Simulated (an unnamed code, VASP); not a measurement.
**CaZr2N3: VASP beside the unnamed code**

```
Ca Zr N
1.0
     5.78448    0.00000    0.00000
    -2.89224    5.00951    0.00000
     0.00000    0.00000    2.96758
Ca Zr N
1 2 3
Cartesian
  0.0000 0.0000 0.0000
  0.0000 3.3397 0.0000
  2.8922 1.6698 0.0000
  2.8922 0.0000 1.4838
  1.4461 2.5048 1.4838
  -1.4461 2.5048 1.4838
```

Change from the starting cell: species swapped into the SmAl3Pd2 type (P6/mmm, No. 191).

Alike in both runs: functional PBE; k mesh 3 × 3 × 6; occupations gaussian, width 0.1 eV; no spin polarisation.

The unnamed code relaxed the structure, and its values are those at the end. VASP's run is a single point on that final structure, the one shown.

```csv
,VASP,unnamed code
version,VASP 6.6.1,unnamed code
potentials or method,"VASP PAW PBE potentials, release 64 (Ca_sv, Zr_sv, N)","scalar-relativistic, plane waves, PAW"
plane-wave cutoff (eV),520,420
valence electrons in the cell,49,49
```

```tsv
	VASP	unnamed code	unnamed code less VASP
gap on the k mesh at the Fermi level (eV)	none	none	-
pressure (GPa)	0.1	-0.1	-0.17
```

A gap of «none» marks a metal or a gap that the smearing closes.

The k mesh is coarse, so the values compare programs but aren't converged.

Time and hardware:

- unnamed code: 8.2 s of wall time on 1 thread of an AMD EPYC 7R43 (Zen 3), started by `dft run input.yaml --threads 1 --pin off --max-ram 2560MiB --backend cpu --events-out ev --progress --plain --runs-dir out`.

Each time is that of a single run on a shared host, so it is rough. The unnamed code's time covers its whole relaxation, of 4 steps. The unnamed code was a development build. These times show the scale of the cost.
